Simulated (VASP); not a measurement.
Runs of VASP 6.6.1 on Cu3N. The structure is that of space group Pm-3m (No. 221), or close to it. The cells are those of the table. 

```tsv
level	cell	gap on the mesh (eV)	pressure (GPa)
PBEsol	a = 3.729 Å, 4 atoms	0.86	4.8
PBE	a = 3.756 Å, 4 atoms	0.92	(c)
PBEsol	a = 3.832 Å, 4 atoms	0.98	-5.7
PBE	a = 3.832 Å, 4 atoms	1.02	0.3
PBEsol	a = 3.882 Å, 4 atoms	1.04	-9.3
PBEsol	a = 3.781 Å, 4 atoms	0.92	-1.0
PBEsol	a = 3.857 Å, 4 atoms	1.01	(a)
PBEsol	a = 3.756 Å, 4 atoms	0.89	(b)
```

Alike in all rows: task single point; potentials or basis VASP PAW PBE potentials, release 64 (Cu, N); no spin polarisation; k mesh 7 × 7 × 7; cutoff (eV) 600; smearing fermi-dirac 0.05 eV.

Estimate the missing entries.

(a) -7.6; (b) 1.7; (c) 8.2.

Caveats: the PAW data sets were made with another functional, which shifts forces and pressure a little (some runs).

A k mesh can miss the band edges.

Wall times with 4 atoms in the input: PBE single point (2 runs), 49 to 54 s each; PBEsol single point (6 runs), 64 to 70 s each. They ran on one MPI rank of AMD EPYC 7R13. This isn't a like-for-like benchmark. The hosts were shared with other jobs.
